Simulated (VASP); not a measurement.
Write the native input for VASP 6.6.1 that does the following.

```
Task                   : single point
Functional             : PBE
Potentials or basis    : VASP PAW PBE potentials, release 64 (Ag, Gd, O)
Cutoff                 : 520 eV
k mesh                 : 7 × 7 × 7
Occupations            : gaussian, width 0.05 eV
Spin                   : collinear spin, ferromagnetic start
Starting moments       : [0.0, 7.0, 0.0, 0.0] μB
Hubbard terms          : Gd f U = 3.0 eV
Dipole correction      : no
Further INCAR settings : ALGO = Normal; EDIFF = 1e-07; NBANDS = 32
```

The structure of GdAgO2 lies in POSCAR:

```
GdAgO2
1.0
    1.6984692100      0.9806116600      6.1660913600
   -1.6984692100      0.9806116600      6.1660913600
    0.0000000000     -1.9612233100      6.1660913600
Ag Gd O
1 1 2
Direct
    0.5000000000      0.5000000000      0.5000000000
    0.0000000000      0.0000000000      0.0000000000
    0.2667000000      0.2667000000      0.2667000000
    0.7333000000      0.7333000000      0.7333000000
```

The input as run:

INCAR

```
PREC = Accurate
ENCUT = 520
EDIFF = 1E-7
ISMEAR = 0
SIGMA = 0.05
LREAL = F
LASPH = T
NELM = 150
ALGO = Normal
ISIF = 2
LWAVE = F
LCHARG = F
ISPIN = 2
MAGMOM = 0 7 0 0
LORBIT = 11
LMAXMIX = 6
LDAU = T
LDAUTYPE = 2
LDAUL = -1 3 -1
LDAUU = 0 3 0
LDAUJ = 0 0 0
LDAUPRINT = 1
GGA = PE
NBANDS = 32
```

KPOINTS

```
Automatic mesh
0
Gamma
  7 7 7
```

Potentials or basis: VASP PAW PBE potentials, release 64 (Ag, Gd, O).

Run with:

```sh
$ cat potpaw_PBE.64/Ag/POTCAR potpaw_PBE.64/Gd/POTCAR potpaw_PBE.64/O/POTCAR > POTCAR
$ mpirun -np 1 vasp_std > vasp.out
```

Results of the run:

The pressure is 1.8 GPa, the largest force is 0.200 eV/Å and the band gap on the k mesh is 0.92 eV (least direct gap 1.43 eV). The net moment is 7.00 μB per cell and the site moments are Ag +0.00; Gd +6.81; O -0.01 μB. The valence electrons inside the program's atomic spheres are Ag 9.64; Gd 15.24; O 4.97.

Caveat: the stress differs along the axes, from -7 to 6 GPa; spin-orbit coupling is left out, which moves the levels of the heavy elements; a cell with one magnetic atom can't hold antiferromagnetic order, which such compounds often take.

Wall time 22 min on 1 thread of Oxide Virtual Turin-like Processor, with other jobs on the host, peak memory 0.5 GiB.
